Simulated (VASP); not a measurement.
A run of VASP 6.6.1 is set up as follows.

POSCAR

```
Be2Sn
1.0
    0.0000000000      2.9015655568      2.9015655568
    2.9015655568      0.0000000000      2.9015655568
    2.9015655568      2.9015655568      0.0000000000
Sn Be
1 2
Direct
    0.0000000000      0.0000000000      0.0000000000
    0.2500000000      0.2500000000      0.2500000000
    0.7500000000      0.7500000000      0.7500000000
```

File INCAR.step1:

```
SYSTEM = Be2Sn
  PREC = Accurate
  ENCUT = 520
  EDIFF = 1E-5
  ISMEAR = -1
  SIGMA = 0.02
  LREAL = .False.
  LASPH = .True.
  NELM = 120
  ALGO = Normal
  ISIF = 2
  LWAVE = .True.
  LCHARG = .False.
  NBANDS = 16
  GGA = PE
  GGA_COMPAT = .False.
```

The input INCAR.step2:

```
SYSTEM = Be2Sn
  PREC = Accurate
  ENCUT = 520
  EDIFF = 1E-6
  ISMEAR = -1
  SIGMA = 0.02
  LREAL = .False.
  LASPH = .True.
  NELM = 120
  ALGO = Normal
  ISIF = 2
  LWAVE = .False.
  LCHARG = .False.
  GGA = PE
  LHFCALC = .True.
  HFSCREEN = 0.2079
  PRECFOCK = Normal
  NBANDS = 16
  ISTART = 1
  GGA_COMPAT = .False.
```

File KPOINTS:

```
regular mesh
0
Gamma
  4 4 4
  0 0 0
```

Potentials or basis: VASP PAW PBE potentials, release 64 (Sn_d, Be).

Command:

```bash
$ cat potpaw_PBE.64/Sn_d/POTCAR potpaw_PBE.64/Be/POTCAR > POTCAR
$ cp INCAR.step1 INCAR
$ mpirun -np 1 vasp_std > vasp.out
$ cp INCAR.step2 INCAR
$ mpirun -np 1 vasp_std > vasp.out
```

Task: Estimate the pressure.

Result: -1.1 GPa.

Task: Predict the band gap on the k mesh.

Result: Zero (bands 9 and 10 overlap by 1.38 eV).

Caveat: the k points lie up to 0.47 Å⁻¹ apart, too coarse for converged energies and pressures of a metal; the structure was generated, so it needn't be the stable form of Be2Sn; the PAW data sets were made with another functional, which shifts forces and pressure a little; spin-orbit coupling is left out, which moves the levels of the heavy elements.

Cost: the HSE06 single point behind this (3 atoms in its input) took 4.4 min on one MPI rank of Intel Xeon 8481C. The host was shared with other jobs.
